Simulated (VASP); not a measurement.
The system is BaSr3.

```
Ba Sr
1.0
     6.14000    0.00000    0.00000
     0.00000    6.14000    0.00000
     0.00000    0.00000    6.14000
Ba Sr
1 3
Direct
  0.00000 0.00000 0.00000
  0.00000 0.50000 0.50000
  0.50000 0.00000 0.50000
  0.50000 0.50000 0.00000
```

```yaml
Program: VASP 6.6.1
Task: relaxation of cell and atoms
Functional: LDA
Potentials_or_basis: VASP PAW LDA potentials, release 64 (Ba_sv, Sr_sv)
Cutoff: 500 eV
k_mesh: 4 × 4 × 4
Occupations: methfessel-paxton, width 0.1 eV
Spin: no spin polarisation
```

At the start: pressure -1.4 GPa; volume 57.87 Å³/atom.

Q: Where does the relaxation end?

A: Over 4 steps the energy falls by 35.0 meV/atom and the volume is 50.59 Å³/atom (-12.6 %); space group Pm-3m (No. 221, to 0.1 Å) before and after.

The path:
| step | energy change (eV) | largest force (eV/Å) | pressure (GPa) | volume (Å³) |
| --- | --- | --- | --- | --- |
| 1 | 0.0000 | 0.0000 | -1.39 | 231.48 |
| 2 | -0.1098 | 0.0000 | -0.72 | 215.07 |
| 3 | -0.1397 | 0.0000 | -0.05 | 203.24 |
| 4 | -0.1399 | 0.0000 | 0.00 | 202.37 |

Final structure:
```cif
data_structure
_symmetry_space_group_name_H-M 'P 1'
_symmetry_Int_Tables_number 1
_cell_length_a 5.8710
_cell_length_b 5.8710
_cell_length_c 5.8710
_cell_angle_alpha 90.000
_cell_angle_beta 90.000
_cell_angle_gamma 90.000
_cell_volume 202.37
loop_
_atom_site_label
_atom_site_type_symbol
_atom_site_fract_x
_atom_site_fract_y
_atom_site_fract_z
_atom_site_occupancy
Ba1 Ba 0.00000 0.00000 0.00000 1
Sr1 Sr 0.00000 0.50000 0.50000 1
Sr2 Sr 0.50000 0.00000 0.50000 1
Sr3 Sr 0.50000 0.50000 0.00000 1
```

Time and hardware: the LDA cell relaxation behind this (4 atoms in its input) took 4.9 min on one MPI rank of Intel Xeon 8481C. Launch command: `mpirun -np 1 vasp_std > vasp.out`. The host was shared with other jobs, which can slow a run.
